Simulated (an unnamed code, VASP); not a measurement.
# Cu: VASP beside the unnamed code

```
Cu
1.0
    -1.46081    1.46081    1.33167
     1.46081   -1.46081    1.33167
     1.46081    1.46081   -1.33167
Cu
1
Direct
  0.00000 0.00000 0.00000
```

Alike in both runs: task single point; functional LDA; k mesh 24 × 24 × 24; occupations gaussian, width 0.15 eV; no spin polarisation.

```csv
,VASP,unnamed code
version,VASP 6.6.1,unnamed code
potentials or method,"VASP PAW LDA potentials, release 64 (Cu)","scalar-relativistic, plane waves, PAW"
plane-wave cutoff (eV),520,520
valence electrons in the cell,11,19
```

VASP gave:

* gap on the k mesh at the Fermi level (eV): none
* pressure (GPa): -5.6
* traceless stress, the component that is largest in VASP (GPa): 0.31

Problem. What did the unnamed code give for the same quantities?

Solution. gap on the k mesh at the Fermi level (eV): none; pressure (GPa): -6.5; traceless stress, the component that is largest in VASP (GPa): 0.28.

The unnamed code warns that its potentials were made for another functional, while VASP's fit it. LDA's correlation is that of Perdew and Zunger in VASP and of Perdew and Wang (1992) in the unnamed code. A gap of «none» marks a metal or a gap that the smearing closes. VASP's potentials hold 11 valence electrons a cell and the unnamed code's 19, so a difference there can come from the potentials and not from the codes.

How long it took:

|  | VASP | unnamed code |
| --- | --- | --- |
| wall time | not given | 4.4 s |
| run on | 1 core | 1 thread |
| processor | Intel Xeon Platinum 8375C (Ice Lake) | AMD EPYC 9R45 (Zen 5) |
| launch command | `mpirun -np 1 vasp_std > vasp.out` | `dft run input.yaml --threads 1 --pin off --max-ram 2048MiB --backend cpu --events-out ev --progress --plain --runs-dir out` |

Each run was timed once on a shared host, so it is rough. A time includes anything else that the run computed. The unnamed code was a development build.
